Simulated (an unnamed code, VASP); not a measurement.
Two plane-wave programs on CdO5

```xyz
6
Lattice="3.7797 0.0000 0.0000 -1.8898 3.2733 0.0000 0.0000 0.0000 8.8555" Properties=species:S:1:pos:R:3 pbc="T T T"
Cd    0.0000    0.0000    0.0000
O     0.0000    0.0000    5.0346
O     0.0000    0.0000    3.8209
O     1.8898    1.0911    5.0343
O     1.8898    1.0911    3.8212
O     0.0000    2.1822    0.0000
```

Alike in both runs: task relaxation of cell and atoms; functional PBE; k mesh 12 × 12 × 4; occupations gaussian, width 0.1 eV; no spin polarisation.

|  | VASP | unnamed code |
| --- | --- | --- |
| version | VASP 6.6.1 | unnamed code |
| potentials or method | VASP PAW PBE potentials, release 64 (Cd, O) | scalar-relativistic, plane waves, PAW |
| plane-wave cutoff (eV) | 600 | 420 |
| valence electrons in the cell | 42 | 50 |

```tsv
	VASP	unnamed code	unnamed code less VASP
gap on the k mesh at the Fermi level, each at its own relaxed structure (eV)	none	none	-
relaxed volume (Å³/atom)	16.67	18.40	+1.734
relaxed length of the cell vector where the two differ most in proportion (Å)	8.057	8.927	+0.8697
```

A gap of «none» marks a metal or a gap that the smearing closes. One of these differences is far larger than is usual between the two programs; its cause wasn't traced. VASP's potentials hold 42 valence electrons a cell and the unnamed code's 50, so a difference there can come from the potentials and not from the codes.

Noted on VASP's run: the standard files for N, O and F lose accuracy on very short bonds.

Run times:

|  | VASP | unnamed code |
| --- | --- | --- |
| wall time | not given | 178 s |
| run on | 1 core | 3 threads |
| processor | Intel Xeon 6975P-C (Granite Rapids) | Intel Xeon at 2.5 GHz (Skylake/Cascade Lake) |
| launch command | `mpirun -np 1 vasp_std > vasp.out` | `dft run input.yaml --threads 3 --pin off --max-ram 7680MiB --backend cpu --events-out ev --progress --plain --runs-dir out` |

Each run was timed once on a shared host, so it is rough. The unnamed code's time covers its whole relaxation, of 12 steps. The unnamed code was a development build. These times show the scale of the cost.
